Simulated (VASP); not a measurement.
# Ga2SiS (Amm2) in VASP: notebook

Ga2SiS is run at these levels: PBE; tasks: single point.

All numbers are computed with VASP 6.6.1; they aren't measurements. Logs are shortened: lines on timing, memory, paths and dates and some standing lists are left out, and cuts for length are marked.

## 1. The cell of the first run

It takes space group Amm2 (No. 38, orthorhombic). The conventional cell has a = 3.487 Å, b = 3.838 Å, c = 11.476 Å, α = 90.00°, β = 90.00°, γ = 90.00°. Ga (site symmetry mm2) has 4 Si at 2.62 Å and 1 S at 2.63 Å and 6 Ga at 3.38 to 3.49 Å within 3.5 Å. Ga (site symmetry mm2) has 1 Si at 2.53 Å and 4 S at 2.63 Å and 6 Ga at 3.38 to 3.49 Å within 3.5 Å. Si (site symmetry mm2) has 5 Ga at 2.53 to 2.62 Å and 2 S at 3.26 Å within 3.3 Å. S (site symmetry mm2) has 5 Ga at 2.63 Å and 2 Si at 3.26 Å and 2 S at 3.49 Å within 3.5 Å.

The cell was generated, and may not be a known phase.

## 2. Single point, PBE

File INCAR:

```
SYSTEM = Ga2SiS
  PREC = Accurate
  ENCUT = 500
  EDIFF = 1E-6
  ISMEAR = 0
  SIGMA = 0.15
  LREAL = .False.
  LASPH = .True.
  NELM = 120
  ALGO = Normal
  ISIF = 2
  LWAVE = .False.
  LCHARG = .False.
  GGA = PE
  NBANDS = 26
  GGA_COMPAT = .False.
```

File KPOINTS:

```
regular mesh
0
Gamma
  4 4 4
  0 0 0
```

File POSCAR:

```
Ga2SiS
1.0
    3.4870904932      0.0000000000      0.0000000000
    0.0000000000      1.9187719287      5.7377574752
    0.0000000000     -1.9187719287      5.7377574752
Ga Si S
2 1 1
Direct
    0.0000000000      0.8467087998      0.8467087998
    0.5000000000      0.1573715655      0.1573715655
    0.5000000000      0.3779899361      0.3779899361
    0.0000000000      0.6179307086      0.6179307086
```

Potentials or basis: VASP PAW PBE potentials, release 64 (Ga_d, Si, S).

Started as:

```bash
$ cat potpaw_PBE.64/Ga_d/POTCAR potpaw_PBE.64/Si/POTCAR potpaw_PBE.64/S/POTCAR > POTCAR
$ mpirun -np 1 vasp_std > vasp.out
```

OUTCAR:

```text
SYSTEM = Ga2SiS
   PREC = Accurate
   ENCUT = 500
   EDIFF = 1E-6
   ISMEAR = 0
   LREAL = .False.
   LASPH = .True.
   NELM = 120
   ISIF = 2
   GGA = PE

 ion  position               nearest neighbor table
   1  0.000  0.847  0.847-   3 2.62   3 2.62   3 2.62   3 2.62   4 2.63
   2  0.500  0.157  0.157-   3 2.53   4 2.63   4 2.63   4 2.63   4 2.63
   3  0.500  0.378  0.378-   2 2.53   1 2.62   1 2.62   1 2.62   1 2.62
   4  0.000  0.618  0.618-   1 2.63   2 2.63   2 2.63   2 2.63   2 2.63

  LATTYP: Found a base centered orthorhombic cell.
 ALAT       =     3.8375438574
 B/A-ratio  =     2.9903280267
 C/A-ratio  =     0.9086776915

  Lattice vectors:

 A1 = (   0.0000000000,   1.9187719287,  -5.7377574752)
 A2 = (   0.0000000000,   1.9187719287,   5.7377574752)
 A3 = (   3.4870904932,   0.0000000000,   0.0000000000)

Analysis of symmetry for initial positions (statically):
=====================================================================
 Subroutine PRICEL returns:
 Original cell was already a primitive cell.

 Routine SETGRP: Setting up the symmetry group for a
 base centered orthorhombic supercell.

 Subroutine GETGRP returns: Found  4 space group operations
 (whereof  4 operations were pure point group operations)
 out of a pool of  8 trial point group operations.

The static configuration has the point symmetry C_2v.

Analysis of symmetry for dynamics (positions and initial velocities):
=====================================================================
 Subroutine PRICEL returns:
 Original cell was already a primitive cell.

 Routine SETGRP: Setting up the symmetry group for a
 base centered orthorhombic supercell.

 Subroutine GETGRP returns: Found  4 space group operations
 (whereof  4 operations were pure point group operations)
 out of a pool of  8 trial point group operations.

The dynamic configuration has the point symmetry C_2v.

 Subroutine INISYM returns: Found  4 space group operations
 (whereof  4 operations are pure point group operations),
 and found     1 'primitive' translations

----------------------------------------------------------------------------------------

                                     Primitive cell

  volume of cell :      76.7819

  direct lattice vectors                    reciprocal lattice vectors
     3.487090493  0.000000000  0.000000000     0.286772024  0.000000000  0.000000000
     0.000000000  1.918771929  5.737757475     0.000000000  0.260583341  0.087142059
     0.000000000 -1.918771929  5.737757475     0.000000000 -0.260583341  0.087142059

  length of vectors
     3.487090493  6.050086492  6.050086492     0.286772024  0.274767931  0.274767931

  position of ions in fractional coordinates (direct lattice)
     0.000000000  0.846708800  0.846708800
     0.500000000  0.157371566  0.157371566
     0.500000000  0.377989936  0.377989936
     0.000000000  0.617930709  0.617930709

  ion indices of the primitive-cell ions
   primitive index   ion index
                 1           1
                 2           2
                 3           3
                 4           4

----------------------------------------------------------------------------------------

 KPOINTS: regular mesh

Automatic generation of k-mesh.
 Grid dimensions read from file:
 generate k-points for:    4    4    4

 Generating k-lattice:

  Cartesian coordinates                     Fractional coordinates (reciprocal lattice)
     0.071693006  0.000000000  0.000000000     0.250000000  0.000000000  0.000000000
     0.000000000  0.065145835  0.021785515     0.000000000  0.250000000  0.000000000
     0.000000000 -0.065145835  0.021785515     0.000000000  0.000000000  0.250000000

  Length of vectors
     0.071693006  0.068691983  0.068691983

  Shift w.r.t. Gamma in fractional coordinates (k-lattice)
     0.000000000  0.000000000  0.000000000

 Subroutine IBZKPT returns following result:
 ===========================================

 Found     21 irreducible k-points:

 Following reciprocal coordinates:
            Coordinates               Weight
  0.000000  0.000000  0.000000      1.000000
  0.250000  0.000000  0.000000      2.000000
  0.500000  0.000000  0.000000      1.000000
  0.000000  0.250000 -0.000000      4.000000
  0.250000  0.250000 -0.000000      8.000000
  0.500000  0.250000 -0.000000      4.000000
[... 13 lines left out ...]
  0.250000  0.500000  0.500000      2.000000
  0.500000  0.500000  0.500000      1.000000
   k-points           NKPTS =     21   k-points in BZ     NKDIM =     21   number of bands    NBANDS=     26
   number of dos      NEDOS =    301   number of ions     NIONS =      4
   total plane-waves  NPLWV =  64512
   dimension x,y,z NGX =    28 NGY =   48 NGZ =   48
   dimension x,y,z NGXF=    56 NGYF=   96 NGZF=   96
   ions per type =               2   1   1
   NGX,Y,Z   is equivalent  to a cutoff of  13.35, 13.19, 13.19 a.u.
   NGXF,Y,Z  is equivalent  to a cutoff of  26.70, 26.38, 26.38 a.u.
 SYSTEM =  Ga2SiS
   PREC   = accura    normal or accurate (medium, high low for compatibility)
   ISTART =      0    job   : 0-new  1-cont  2-samecut
   ICHARG =      2    charge: 1-file 2-atom 10-const
   ISPIN  =      1    spin polarized calculation?
   LNONCOLLINEAR =      F non collinear calculations
   LSORBIT =      F    spin-orbit coupling
   LASPH  =      T    aspherical Exc in radial PAW
   ENCUT  =  500.0 eV  36.75 Ry    6.06 a.u.   6.36 11.03 11.03*2*pi/ulx,y,z
   NELM   =    120;   NELMIN=  2; NELMDL= -5     # of ELM steps
   EDIFF  = 0.1E-05   stopping-criterion for ELM
   LREAL  =      F    real-space projection
   EDIFFG = 0.1E-04   stopping-criterion for IOM
   NSW    =      0    number of steps for IOM
   IBRION =     -1    ionic relax: 0-MD 1-quasi-New 2-CG
   NFREE  =      0    steps in history (QN), initial steepest desc. (CG)
   ISIF   =      2    stress and relaxation
   ISYM   =      2    0-nonsym 1-usesym 2-fastsym
   POTIM  = 0.5000    time-step for ionic-motion
   TEBEG  =    0.0;   TEEND  =   0.0 temperature during run
   PSTRESS=    0.0 pullay stress
   NELECT =      36.0000    total number of electrons
   NUPDOWN=      -1.0000    fix difference up-down
   EMIN   =  10.00;   EMAX   =-10.00  energy-range for DOS
   EFERMI =   0.00;   METHOD = LEGACY
   ISMEAR =     0;   SIGMA  =   0.15  broadening in eV -4-tet -1-fermi 0-gaus
   EFERMI_NEDOS =   21; number of points for ismear=-14 and -15
   IALGO  =     38    algorithm
   IMIX   =      4    mixing-type and parameters
     AMIX     =   0.40;   BMIX     =  1.00
     AMIX_MAG =   1.60;   BMIX_MAG =  1.00
  volume/ion in A,a.u.               =      19.20       129.54
  Fermi-wavevector in a.u.,A,eV,Ry     =   1.271811  2.403375 22.007484  1.617504
  Thomas-Fermi vector in A             =   2.404724
   LORBIT       =      0    0 simple, 1 ext, 2 COOP (PROOUT), +10 PAW based schemes
   GGA     = PE    functional components
   LHFCALC =     F    Hartree Fock is set to
   AEXX    =    0.0000 exact exchange contribution
   IVDW    =     0    specifies the selected vdW correction
   LEPSILON=     F    determine dielectric tensor
   LRPA    =     F    only Hartree local field effects (RPA)
 non-spin polarized calculation
 Gauss-broadening in eV      SIGMA  =   0.15
  energy-cutoff  :      500.00
  volume of cell :       76.78
 maximum number of plane-waves:      1962
 NGX is ok and might be reduce to    28
   NGX = 13   NGY = 23   NGZ = 23

 number of electron      35.9999995 magnetization

 Free energy of the ion-electron system (eV)
  ---------------------------------------------------
  ext. energy  EPLUGINS =         0.00000000
  ---------------------------------------------------
  free energy    TOTEN  =       -14.95430125 eV

  energy without entropy =      -14.93991285  energy(sigma->0) =      -14.94710705

 E-fermi :   5.5345     XC(G=0): -10.3602

 val. band max:        5.5172552886   @ k =   0.5000   0.5000   0.5000
 cond. band min:       5.6259439237   @ k =   0.2500   0.5000   0.5000
 fundamental gap:      0.1086886351
 Fermi energy:         5.5345227102

 k-point     1 :       0.0000    0.0000    0.0000
  band No.  band energies     occupation
      1      -9.5160      2.00000
      2      -9.3657      2.00000
      3      -9.3335      2.00000
      4      -9.3164      2.00000
      5      -9.3102      2.00000
      6      -9.2056      2.00000
[... 18 lines left out ...]
     25      12.5792      0.00000
     26      12.8395      0.00000

 k-point     2 :       0.2500    0.0000    0.0000
  band No.  band energies     occupation
      1      -9.4367      2.00000
      2      -9.3621      2.00000
      3      -9.3407      2.00000
      4      -9.3329      2.00000
      5      -9.3104      2.00000
      6      -9.1910      2.00000
[... 18 lines left out ...]
     25      12.3694      0.00000
     26      12.4759      0.00000

 k-point     3 :       0.5000    0.0000    0.0000
  band No.  band energies     occupation
      1      -9.3895      2.00000
      2      -9.3638      2.00000
      3      -9.3578      2.00000
      4      -9.3118      2.00000
      5      -9.3118      2.00000
      6      -9.1864      2.00000
[... 18 lines left out ...]
     25      10.6431      0.00000
     26      13.1750      0.00000

 k-point     4 :       0.0000    0.2500   -0.0000
  band No.  band energies     occupation
      1      -9.4473      2.00000
      2      -9.3510      2.00000
      3      -9.3475      2.00000
      4      -9.3205      2.00000
      5      -9.3161      2.00000
      6      -9.2081      2.00000
[... 18 lines left out ...]
     25      11.9938      0.00000
     26      12.0532      0.00000
[... 409 lines left out ...]
      1      -9.5149      2.00000
      2      -9.3660      2.00000
      3      -9.3337      2.00000
      4      -9.3149      2.00000
      5      -9.3115      2.00000
      6      -9.2023      2.00000
[... 18 lines left out ...]
     25      13.2549      0.00000
     26      13.5052      0.00000

 k-point    20 :       0.2500    0.5000    0.5000
  band No.  band energies     occupation
      1      -9.4347      2.00000
      2      -9.3616      2.00000
      3      -9.3407      2.00000
      4      -9.3334      2.00000
      5      -9.3101      2.00000
      6      -9.1852      2.00000
[... 18 lines left out ...]
     25      11.5518      0.00000
     26      12.7047      0.00000

 k-point    21 :       0.5000    0.5000    0.5000
  band No.  band energies     occupation
      1      -9.3885      2.00000
      2      -9.3621      2.00000
      3      -9.3573      2.00000
      4      -9.3126      2.00000
      5      -9.3099      2.00000
      6      -9.1797      2.00000
[... 18 lines left out ...]
     25      10.0928      0.00000
     26      10.9793      0.00000

------------------------ aborting loop because EDIFF is reached ----------------------------------------

  FORCE on cell =-STRESS in cart. coord.  units (eV):
  Direction    XX          YY          ZZ          XY          YZ          ZX
  --------------------------------------------------------------------------------------
  -------------------------------------------------------------------------------------
  Total       -0.0284644     -0.0068866      0.2932184      0.0000000      0.0000000      0.0000000
  in kB       -0.5939546     -0.1437008      6.1184729      0.0000000      0.0000000      0.0000000
  external PRESSURE =       1.7936058 kB  Pullay stress =       0.0000000 kB

 VOLUME and BASIS-vectors are now :
 -----------------------------------------------------------------------------
  energy-cutoff  :      500.00
  volume of cell :       76.78
      direct lattice vectors                 reciprocal lattice vectors
     3.487090493  0.000000000  0.000000000     0.286772024  0.000000000  0.000000000
     0.000000000  1.918771929  5.737757475     0.000000000  0.260583341  0.087142059
     0.000000000 -1.918771929  5.737757475     0.000000000 -0.260583341  0.087142059

 POSITION                                       TOTAL-FORCE (eV/Angst)
 -----------------------------------------------------------------------------------
      0.00000      0.00000      9.71642         0.000000      0.000000     -0.006922
      1.74355      0.00000      1.80592         0.000000      0.000000      0.021135
      1.74355      0.00000      4.33763         0.000000      0.000000      0.001720
      0.00000      0.00000      7.09107         0.000000      0.000000     -0.015933
 -----------------------------------------------------------------------------------
    total drift:                                0.000000     -0.000000      0.000393

  FREE ENERGIE OF THE ION-ELECTRON SYSTEM (eV)
  ---------------------------------------------------
  free  energy   TOTEN  =       -14.9543012531 eV

  energy  without entropy=      -14.9399128549  energy(sigma->0) =      -14.94710705
```

Wall time 55 s (1 thread of Intel Xeon 8481C, shared host); peak memory 0.25 GiB.

What came out:

```
Free energy            : -14.9543 eV
Pressure               : 0.2 GPa
Largest force          : 0.021 eV/Å
Band gap on the k mesh : zero (bands 18 and 19 overlap by 4.03 eV)
```

Forces on the atoms (eV/Å):
```
Ga   0.000  0.000 -0.007
Ga   0.000  0.000  0.021
Si   0.000  0.000  0.002
S    0.000  0.000 -0.016
```

Levels at points of the mesh, in eV from the Fermi level:
```
           k point  band 16  band 17  band 18  band 19  band 20  band 21
(0.00, 0.00, 0.00)    -2.31    -1.01    -0.17     1.09     1.55     4.15
(0.50, 0.00, 0.00)    -2.25    -2.00     1.51     1.93     2.14     2.62
(0.00, 0.50, 0.00)    -1.36    -1.36     2.27     2.44     3.12     3.52
(0.50, 0.50, 0.00)    -3.66    -3.62    -3.40    -1.47     0.52     3.14
(0.00, 0.50, 0.50)    -2.18    -0.94    -0.53     0.66     0.86     3.63
(0.50, 0.50, 0.50)    -1.66    -0.02     1.12     1.14     2.04     2.40
```

Caveat: the k points lie up to 0.45 Å⁻¹ apart, too coarse for converged energies and pressures of a metal.

## 3. Single point, PBE

File INCAR:

```
  ALGO = Normal
  EDIFF = 1E-6
  ENCUT = 500
  GGA = PE
  GGA_COMPAT = False
  ISIF = 2
  ISMEAR = 0
  LASPH = True
  LCHARG = False
  LREAL = False
  LWAVE = False
  NBANDS = 26
  NELM = 120
  PREC = Accurate
  SIGMA = 0.15
```

File KPOINTS:

```
k-points
0
Gamma
  4 4 4
```

File POSCAR:

```
Ga2SiS
1.0
    3.4700382866      0.0000000000      0.0000000000
    0.0000000000      1.9817398696      5.5777234473
    0.0000000000     -1.9817398696      5.5777234473
Ga Si S
2 1 1
Direct
    0.0000000000      0.6674272622      0.6674272622
    0.5000000000      0.3485759088      0.3485759088
    0.0000000000      0.9035957544      0.9035957544
    0.5000000000      0.0804010746      0.0804010746
```

Potentials or basis: VASP PAW PBE potentials, release 64 (Ga_d, Si, S).

Started as:

```bash
$ cat potpaw_PBE.64/Ga_d/POTCAR potpaw_PBE.64/Si/POTCAR potpaw_PBE.64/S/POTCAR > POTCAR
$ mpirun -np 1 vasp_std > vasp.out
```

OUTCAR:

```text
EDIFF = 1E-6
   ENCUT = 500
   GGA = PE
   ISIF = 2
   ISMEAR = 0
   LASPH = True
   LREAL = False
   NELM = 120
   PREC = Accurate

 ion  position               nearest neighbor table
   1  0.000  0.667  0.667-   3 2.63   4 2.81   4 2.81   4 2.81   4 2.81
   2  0.500  0.349  0.349-   3 2.70   3 2.70   3 2.70   3 2.70
   3  0.000  0.904  0.904-   4 2.63   4 2.63   1 2.63   2 2.70   2 2.70   2 2.70   2 2.70
   4  0.500  0.080  0.080-   3 2.63   3 2.63   1 2.81   1 2.81   1 2.81   1 2.81

[... 803 lines left out ...]

  FORCE on cell =-STRESS in cart. coord.  units (eV):
  Direction    XX          YY          ZZ          XY          YZ          ZX
  --------------------------------------------------------------------------------------
  -------------------------------------------------------------------------------------
  Total       -0.1411575      0.0035567      0.0057574      0.0000000      0.0000000      0.0000000
  in kB       -2.9481300      0.0742831      0.1202466      0.0000000      0.0000000      0.0000000
  external PRESSURE =      -0.9178668 kB  Pullay stress =       0.0000000 kB

 VOLUME and BASIS-vectors are now :
 -----------------------------------------------------------------------------
  energy-cutoff  :      500.00
  volume of cell :       76.71
      direct lattice vectors                 reciprocal lattice vectors
     3.470038287  0.000000000  0.000000000     0.288181258  0.000000000  0.000000000
     0.000000000  1.981739870  5.577723447     0.000000000  0.252303548  0.089642307
     0.000000000 -1.981739870  5.577723447     0.000000000 -0.252303548  0.089642307

 POSITION                                       TOTAL-FORCE (eV/Angst)
 -----------------------------------------------------------------------------------
      0.00000      0.00000      7.44545         0.000000      0.000000     -0.030648
      1.73502      0.00000      3.88852         0.000000      0.000000      0.027936
      0.00000      0.00000     10.08001         0.000000      0.000000     -0.040773
      1.73502      0.00000      0.89691         0.000000      0.000000      0.043486
 -----------------------------------------------------------------------------------
    total drift:                                0.000000     -0.000000      0.000147

  FREE ENERGIE OF THE ION-ELECTRON SYSTEM (eV)
  ---------------------------------------------------
  free  energy   TOTEN  =       -14.8180814093 eV

  energy  without entropy=      -14.8076474578  energy(sigma->0) =      -14.81286443
```

OSZICAR:

```text
N       E                     dE             d eps       ncg     rms          rms(c)
DAV:   1     0.233393618344E+03    0.23339E+03   -0.16426E+04  1094   0.202E+03
DAV:   2     0.129855641938E+02   -0.22041E+03   -0.21270E+03  1164   0.430E+02
DAV:   3    -0.141059797909E+02   -0.27092E+02   -0.26471E+02  1368   0.118E+02
DAV:   4    -0.151170836145E+02   -0.10111E+01   -0.10048E+01  1262   0.229E+01
DAV:   5    -0.151458093287E+02   -0.28726E-01   -0.28693E-01  1460   0.379E+00    0.783E+00
DAV:   6    -0.148456358356E+02    0.30017E+00   -0.52680E-01  1494   0.109E+01    0.486E+00
DAV:   7    -0.148198472822E+02    0.25789E-01   -0.23170E-01  1326   0.295E+00    0.126E+00
DAV:   8    -0.148179569133E+02    0.18904E-02   -0.29944E-02  1264   0.209E+00    0.324E-01
DAV:   9    -0.148180117722E+02   -0.54859E-04   -0.32179E-03  1448   0.128E+00    0.116E-01
DAV:  10    -0.148180554968E+02   -0.43725E-04   -0.46831E-04  1424   0.185E-01    0.474E-02
DAV:  11    -0.148180813629E+02   -0.25866E-04   -0.49064E-05  1218   0.626E-02    0.113E-02
DAV:  12    -0.148180814093E+02   -0.46356E-07   -0.64582E-06  1228   0.305E-02
   1 F= -.14818081E+02 E0= -.14812864E+02  d E =-.104340E-01
```

It took 49 s on 1 thread of Intel Xeon 8481C, shared host; peak memory 0.25 GiB.

Results:

```yaml
Free_energy: -14.8181 eV
Pressure: -0.1 GPa
Largest_force: 0.043 eV/Å
Band_gap_on_the_k_mesh: zero (bands 18 and 19 overlap by 3.41 eV)
```

Forces in eV/Å, atoms in the order of the input:
```
Ga   0.000  0.000 -0.031
Ga   0.000  0.000  0.028
Si   0.000  0.000 -0.041
S    0.000  0.000  0.043
```

Levels at points of the mesh, in eV from the Fermi level:
```csv
k point,band 15,band 16,band 17,band 18,band 19,band 20,band 21,band 22
"(0.00, 0.00, 0.00)",-2.49,-2.38,-1.39,-0.70,1.21,1.69,3.24,4.98
"(0.50, 0.00, 0.00)",-4.48,-3.54,-2.16,1.13,2.17,2.29,2.36,2.76
"(0.00, 0.50, 0.00)",-3.39,-1.94,-1.71,1.84,2.23,2.70,3.93,4.19
"(0.50, 0.50, 0.00)",-4.53,-3.93,-3.62,-3.21,-0.96,0.78,1.88,2.56
"(0.00, 0.50, 0.50)",-3.18,-2.31,-1.10,-0.41,0.86,1.08,3.34,3.79
"(0.50, 0.50, 0.50)",-2.27,-1.66,-0.15,0.39,0.64,1.09,2.34,2.93
```

Caveat: the k points lie up to 0.45 Å⁻¹ apart, too coarse for converged energies and pressures of a metal.

The gap in the log of VASP goes by the Fermi energy; the results here count the filled bands.